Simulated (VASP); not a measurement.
# H7C17Cl3 in VASP: notebook, part 2 of 2

VASP 6.6.1.

## Step 4: Single point, LDA

INCAR reads:

```
SYSTEM = H7C17Cl3
PREC = Accurate
ENCUT = 520
EDIFF = 1E-6
ISMEAR = 0
SIGMA = 0.05
LREAL = .FALSE.
LASPH = .TRUE.
NELM = 120
ALGO = Normal
ISIF = 2
LWAVE = .FALSE.
LCHARG = .TRUE.
GGA = CA
LELF = .TRUE.
LVHAR = .TRUE.
NBANDS = 67
GGA_COMPAT = .FALSE.
NELMDL = -8
```

KPOINTS reads:

```
regular mesh
0
G
  3 3 1
  0 0 0
```

POSCAR reads:

```
H7C17Cl3
1.0
    5.0487420000      0.0000000000      0.0000000000
    2.5243710000      4.3723390000      0.0000000000
    0.0000000000      0.0000000000     16.4864260000
H C Cl
7 17 3
Direct
    0.1666667848      0.1666666285      0.0606559602
    0.6666667848      0.1666666285      0.0606559602
    0.1666666285      0.6666667429      0.0606559602
    0.6666666285      0.6666667429      0.0606559602
    0.3330267726      0.2555835675      0.6312413012
    0.2211481677      0.6037745472      0.5753587830
    0.2941217580      0.2637366407      0.5222532161
    0.1666667848      0.1666666285      0.1273775165
    0.6666667848      0.1666666285      0.1273775165
    0.1666666285      0.6666667429      0.1273775165
    0.6666666285      0.6666667429      0.1273775165
   -0.1666666285      0.3333332571      0.1586326230
    0.3333333715      0.3333332571      0.1586326230
   -0.1666667848      0.8333333715      0.1586326230
    0.3333334133      0.8333333715      0.1586326230
   -0.1665344927      0.3332072376      0.2522769338
    0.3357666554      0.3393133515      0.2525715398
   -0.1604167004      0.8353999999      0.2525388462
    0.3365673456      0.8362464576      0.2598487992
    0.0041903811      0.0030894219      0.2748734626
    0.5102188427      0.0099088840      0.2836681522
   -0.0005383390      0.4987808585      0.2820387512
    0.5033645704      0.5039426266      0.2749292054
    0.3603724396      0.3530144849      0.5745100848
    0.5756593357      0.0719690308      0.3886100602
   -0.0388026444      0.4600823495      0.3890381699
    0.7510570546      0.2445027707      0.5633722555
```

Potentials or basis: VASP PAW LDA potentials, release 64 (H, C, Cl).

Started as:

```bash
> cat potpaw_LDA.64/H/POTCAR potpaw_LDA.64/C/POTCAR potpaw_LDA.64/Cl/POTCAR > POTCAR
> mpirun -np 1 vasp_std > vasp.out
```

OUTCAR:

```text
SYSTEM = H7C17Cl3
   PREC = Accurate
   ENCUT = 520
   EDIFF = 1E-6
   ISMEAR = 0
   LREAL = .FALSE.
   LASPH = .TRUE.
   NELM = 120
   ISIF = 2
   GGA = CA
   NELMDL = -8

 ion  position               nearest neighbor table
   1  0.167  0.167  0.061-   8 1.10
   2  0.667  0.167  0.061-   9 1.10
   3  0.167  0.667  0.061-  10 1.10
   4  0.667  0.667  0.061-  11 1.10
   5  0.333  0.256  0.631-  24 1.10
   6  0.221  0.604  0.575-  24 1.10
   7  0.294  0.264  0.522-  24 1.10
   8  0.167  0.167  0.127-   1 1.10  13 1.55  15 1.55  12 1.55
   9  0.667  0.167  0.127-   2 1.10  12 1.55  14 1.55  13 1.55
  10  0.167  0.667  0.127-   3 1.10  14 1.55  15 1.55  13 1.55
  11  0.667  0.667  0.127-   4 1.10  15 1.55  14 1.55  12 1.55
  12  0.833  0.333  0.159-  16 1.54   9 1.55   8 1.55  11 1.55
  13  0.333  0.333  0.159-   8 1.55   9 1.55  10 1.55  17 1.55
  14  0.833  0.833  0.159-  11 1.55   9 1.55  10 1.55  18 1.55
  15  0.333  0.833  0.159-  11 1.55   8 1.55  10 1.55  19 1.67
  16  0.833  0.333  0.252-  20 1.49  23 1.49  22 1.53  12 1.54
  17  0.336  0.339  0.253-  23 1.50  21 1.53  13 1.55  22 1.55
  18  0.840  0.835  0.253-  20 1.50  21 1.53  14 1.55  22 1.55
[... 233 lines left out ...]
  band No.  band energies     occupation
      1     -19.6152      2.00000
      2     -17.3023      2.00000
      3     -15.5973      2.00000
      4     -15.2028      2.00000
      5     -15.1005      2.00000
      6     -14.2736      2.00000
[... 304 lines left out ...]
     59       7.4044      0.00000
     60       7.7586      0.00000
 [bands above 60 left out]

------------------------ aborting loop because EDIFF is reached ----------------------------------------

  FORCE on cell =-STRESS in cart. coord.  units (eV):
  Direction    XX          YY          ZZ          XY          YZ          ZX
  --------------------------------------------------------------------------------------
  -------------------------------------------------------------------------------------
  Total       -7.0809987     -2.9574174     -1.5777179     -3.2854564      0.1398708     -0.0800447
  in kB      -31.1732134    -13.0196610     -6.9457061    -14.4638120      0.6157635     -0.3523869
  external PRESSURE =     -17.0461935 kB  Pullay stress =       0.0000000 kB

 VOLUME and BASIS-vectors are now :
 -----------------------------------------------------------------------------
  energy-cutoff  :      520.00
  volume of cell :      363.93
      direct lattice vectors                 reciprocal lattice vectors
     5.048742000  0.000000000  0.000000000     0.198069143 -0.114355268  0.000000000
     2.524371000  4.372339000  0.000000000     0.000000000  0.228710537  0.000000000
     0.000000000  0.000000000 16.486426000     0.000000000  0.000000000  0.060655960

 POSITION                                       TOTAL-FORCE (eV/Angst)
 -----------------------------------------------------------------------------------
      1.26219      0.72872      1.00000        -0.012249     -0.041153     -0.359785
      3.78656      0.72872      1.00000        -0.024167     -0.015228     -0.294580
      2.52437      2.91489      1.00000         0.064186      0.036332     -0.291009
      5.04874      2.91489      1.00000        -0.041889      0.009665     -0.357793
      2.32655      1.11750     10.40691        -0.019902     -0.006499      0.006040
      2.64067      2.63991      9.48561         0.008480      0.047255     -0.002622
[... 19 lines left out ...]
      6.01426      2.01164      6.41385        -0.005978      0.017646     -0.078920
      4.40911      1.06905      9.28800        -0.031769      0.016711      0.010211
 -----------------------------------------------------------------------------------
    total drift:                               -0.000396     -0.000480     -0.000639

  FREE ENERGIE OF THE ION-ELECTRON SYSTEM (eV)
  ---------------------------------------------------
  free  energy   TOTEN  =      -199.6174225184 eV

  energy  without entropy=     -199.6169981548  energy(sigma->0) =     -199.61721034
```

OSZICAR:

```text
N       E                     dE             d eps       ncg     rms          rms(c)
DAV:   1     0.586395157433E+03    0.58640E+03   -0.43869E+04   670   0.125E+03
DAV:   2    -0.141806129609E+03   -0.72820E+03   -0.69213E+03   905   0.280E+02
DAV:   3    -0.210802780386E+03   -0.68997E+02   -0.68239E+02   804   0.883E+01
[... 19 lines left out ...]
DAV:  23    -0.199617404319E+03   -0.33647E-04   -0.30346E-06   652   0.481E-03    0.327E-03
DAV:  24    -0.199617419590E+03   -0.15271E-04   -0.23801E-06   612   0.325E-03    0.274E-03
DAV:  25    -0.199617421297E+03   -0.17067E-05   -0.28871E-07   596   0.153E-03    0.213E-03
DAV:  26    -0.199617422399E+03   -0.11021E-05   -0.24431E-07   516   0.139E-03    0.301E-04
DAV:  27    -0.199617422518E+03   -0.11956E-06   -0.49143E-08   580   0.755E-04
   1 F= -.19961742E+03 E0= -.19961721E+03  d E =-.424364E-03
```

Wall time 10 min (1 thread of Intel Xeon 8259CL, shared host); peak memory 0.4 GiB.

What came out:

```
Free energy            : -199.6174 eV
Largest force          : 1.963 eV/Å
Band gap on the k mesh : 0.16 eV
```

Forces in eV/Å, atoms in the order of the input:
```
H   -0.012 -0.041 -0.360
H   -0.024 -0.015 -0.295
H    0.064  0.036 -0.291
H   -0.042  0.010 -0.358
H   -0.020 -0.006  0.006
H    0.008  0.047 -0.003
H   -0.026 -0.030 -0.030
C    0.018 -0.013  1.663
C    0.037  0.023  1.720
C    0.023  0.013  1.906
C   -0.003  0.021  1.665
C    0.055  0.028 -1.962
C   -0.359 -0.002 -1.341
C   -0.176 -0.328 -1.349
C    0.429  0.248 -1.210
C    0.012  0.006  0.024
C   -0.019  0.000 -0.001
C   -0.004 -0.018  0.008
C    0.023  0.015  0.005
C    0.002  0.002  0.040
C   -0.003  0.000  0.086
C   -0.005 -0.006  0.115
C    0.005  0.002  0.042
C    0.064 -0.010  0.019
Cl  -0.007 -0.016 -0.031
Cl  -0.006  0.018 -0.079
Cl  -0.032  0.017  0.010
```

Caveat: the k points lie up to 0.48 Å⁻¹ apart.

## Step 5: Single point, LDA

INCAR reads:

```
PREC = Accurate
ENCUT = 520
EDIFF = 1E-6
ISMEAR = 0
SIGMA = 0.05
LREAL = F
LASPH = T
NELM = 120
ALGO = Normal
ISIF = 2
LWAVE = F
LCHARG = T
LELF = T
LVHAR = T
NBANDS = 67
GGA_COMPAT = F
NELMDL = -8
```

KPOINTS reads:

```
Automatic mesh
0
Gamma
  3 3 1
```

POSCAR reads:

```
H7C17Cl3
1.0
    5.0487420000      0.0000000000      0.0000000000
    2.5243710000      4.3723390000      0.0000000000
    0.0000000000      0.0000000000     16.4864260000
H C Cl
7 17 3
Direct
    0.1666667848      0.1666666285      0.0606559602
    0.6666667848      0.1666666285      0.0606559602
    0.1666666285      0.6666667429      0.0606559602
    0.6666666285      0.6666667429      0.0606559602
    0.8134545655      0.8182496828      0.4146466311
    0.0227382471      0.7717690691      0.5600102169
    0.1068380676      1.0403447674      0.5062281540
    0.1666667848      0.1666666285      0.1273775165
    0.6666667848      0.1666666285      0.1273775165
    0.1666666285      0.6666667429      0.1273775165
    0.6666666285      0.6666667429      0.1273775165
   -0.1666666285      0.3333332571      0.1586326230
    0.3333333715      0.3333332571      0.1586326230
   -0.1666665867      0.8333333715      0.1586326230
    0.3333334133      0.8333333715      0.1586326230
   -0.1612964626      0.3371399153      0.2588365726
    0.3357209716      0.3386706749      0.2531657255
   -0.1602998705      0.8346390799      0.2537986098
    0.3344780093      0.8331270745      0.2533563066
    0.0035414313      0.0050021282      0.2744164199
    0.5018978473      0.0019300882      0.2796385948
    0.0076661944      0.5051259749      0.2825168414
    0.5065013880      0.5019956138      0.2737613355
    0.1765581518      0.8005092926      0.5185461664
    0.4612967213     -0.0082868689      0.3890951865
    0.1314318484      0.6173302207      0.4138430003
    0.5529584915      0.5936497605      0.5519631726
```

Potentials or basis: VASP PAW LDA potentials, release 64 (H, C, Cl).

Started as:

```bash
> cat potpaw_LDA.64/H/POTCAR potpaw_LDA.64/C/POTCAR potpaw_LDA.64/Cl/POTCAR > POTCAR
> mpirun -np 1 vasp_std > vasp.out
```

OUTCAR:

```text
PREC = Accurate
   ENCUT = 520
   EDIFF = 1E-6
   ISMEAR = 0
   LREAL = F
   LASPH = T
   NELM = 120
   ISIF = 2
   NELMDL = -8

 ion  position               nearest neighbor table
   1  0.167  0.167  0.061-   8 1.10
   2  0.667  0.167  0.061-   9 1.10
   3  0.167  0.667  0.061-  10 1.10
   4  0.667  0.667  0.061-  11 1.10
   5  0.813  0.818  0.415-  26 1.41  25 1.60
   6  0.023  0.772  0.560-  24 1.10
   7  0.107  0.040  0.506-  24 1.10
   8  0.167  0.167  0.127-   1 1.10  13 1.55  15 1.55  12 1.55
[... 564 lines left out ...]
  Total       -5.1946636     -2.8327165     -1.8133298     -2.0052971      0.0054165     -0.0536527
  in kB      -22.8688584    -12.4706811     -7.9829584     -8.8280705      0.0238456     -0.2361994
  external PRESSURE =     -14.4408326 kB  Pullay stress =       0.0000000 kB

 VOLUME and BASIS-vectors are now :
 -----------------------------------------------------------------------------
  energy-cutoff  :      520.00
  volume of cell :      363.93
      direct lattice vectors                 reciprocal lattice vectors
     5.048742000  0.000000000  0.000000000     0.198069143 -0.114355268  0.000000000
     2.524371000  4.372339000  0.000000000     0.000000000  0.228710537  0.000000000
     0.000000000  0.000000000 16.486426000     0.000000000  0.000000000  0.060655960

 POSITION                                       TOTAL-FORCE (eV/Angst)
 -----------------------------------------------------------------------------------
      1.26219      0.72872      1.00000        -0.025907     -0.006447     -0.262073
      3.78656      0.72872      1.00000         0.035041      0.018693     -0.285183
      2.52437      2.91489      1.00000        -0.002938      0.004318     -0.246041
      5.04874      2.91489      1.00000        -0.017640     -0.019985     -0.257477
      6.17249      3.57766      6.83604         0.003291     -0.007946     -0.005557
      2.06303      3.37444      9.23257        -0.033475     -0.002294      0.025081
[... 19 lines left out ...]
      2.22194      2.69918      6.82279        -0.016158      0.001407      0.011094
      4.29034      2.59564      9.09990        -0.042990      0.025790     -0.019103
 -----------------------------------------------------------------------------------
    total drift:                                0.000016      0.000184     -0.000345

  FREE ENERGIE OF THE ION-ELECTRON SYSTEM (eV)
  ---------------------------------------------------
  free  energy   TOTEN  =      -197.2805838155 eV

  energy  without entropy=     -197.2793524455  energy(sigma->0) =     -197.27996813
```

OSZICAR:

```text
N       E                     dE             d eps       ncg     rms          rms(c)
DAV:   1     0.595270996753E+03    0.59527E+03   -0.43938E+04   670   0.125E+03
DAV:   2    -0.138206625063E+03   -0.73348E+03   -0.69153E+03   878   0.281E+02
DAV:   3    -0.208242582899E+03   -0.70036E+02   -0.69212E+02   804   0.889E+01
[... 20 lines left out ...]
DAV:  24    -0.197280558767E+03   -0.62024E-04   -0.10088E-05   764   0.100E-02    0.458E-03
DAV:  25    -0.197280578093E+03   -0.19326E-04   -0.18318E-06   620   0.488E-03    0.307E-03
DAV:  26    -0.197280582212E+03   -0.41187E-05   -0.71499E-07   556   0.271E-03    0.103E-03
DAV:  27    -0.197280583433E+03   -0.12210E-05   -0.19418E-07   548   0.138E-03    0.728E-04
DAV:  28    -0.197280583815E+03   -0.38277E-06   -0.10077E-07   548   0.105E-03
   1 F= -.19728058E+03 E0= -.19727997E+03  d E =-.123137E-02
```

Wall time 10 min (1 thread of Intel Xeon 8259CL, shared host); peak memory 0.4 GiB.

What came out:

- Free energy: -197.2806 eV
- Largest force: 1.850 eV/Å
- Band gap on the k mesh: 0.14 eV (least direct gap 0.36 eV)

Forces in eV/Å, atoms in the order of the input:
```
H   -0.026 -0.006 -0.262
H    0.035  0.019 -0.285
H   -0.003  0.004 -0.246
H   -0.018 -0.020 -0.257
H    0.003 -0.008 -0.006
H   -0.033 -0.002  0.025
H    0.012  0.045 -0.005
C   -0.017  0.084  1.706
C    0.056  0.021  1.803
C   -0.013 -0.006  1.812
C    0.076 -0.065  1.710
C    0.134  0.094 -1.594
C   -0.050 -0.203 -1.447
C   -0.218  0.061 -1.315
C    0.042  0.016 -1.850
C    0.014  0.008 -0.001
C   -0.005 -0.009  0.015
C   -0.012 -0.002  0.009
C    0.012  0.006  0.012
C   -0.003  0.003  0.036
C    0.000 -0.002  0.079
C   -0.011  0.000  0.039
C   -0.001 -0.003  0.043
C    0.073 -0.060  0.013
Cl   0.013 -0.003 -0.028
Cl  -0.016  0.001  0.011
Cl  -0.043  0.026 -0.019
```

Levels at points of the mesh, in eV from the valence-band top:
```tsv
k point	band 45	band 46	band 47	band 48	band 49	band 50	band 51	band 52
(0.00, 0.00, 0.00)	-1.77	-1.76	-0.72	-0.22	0.14	1.59	2.24	2.60
```

Caveat: the k points lie up to 0.48 Å⁻¹ apart.

## Step 6: Summary

```csv
cell,gap on the mesh (eV),largest force (eV/Å)
"as given, atomic positions A",0.14,1.85
"as given, atomic positions B",0.19,1.98
"as given, atomic positions C",0.16,1.96
```

Alike in all rows: task single point; level LDA; potentials or basis VASP PAW LDA potentials, release 64 (H, C, Cl); no spin polarisation; k mesh 3 × 3 × 1; cutoff (eV) 520; smearing gaussian 0.05 eV.

Caveats: all runs use coarse meshes.

Total energies depend on the potentials used, so only differences within one code and one set of settings carry meaning.
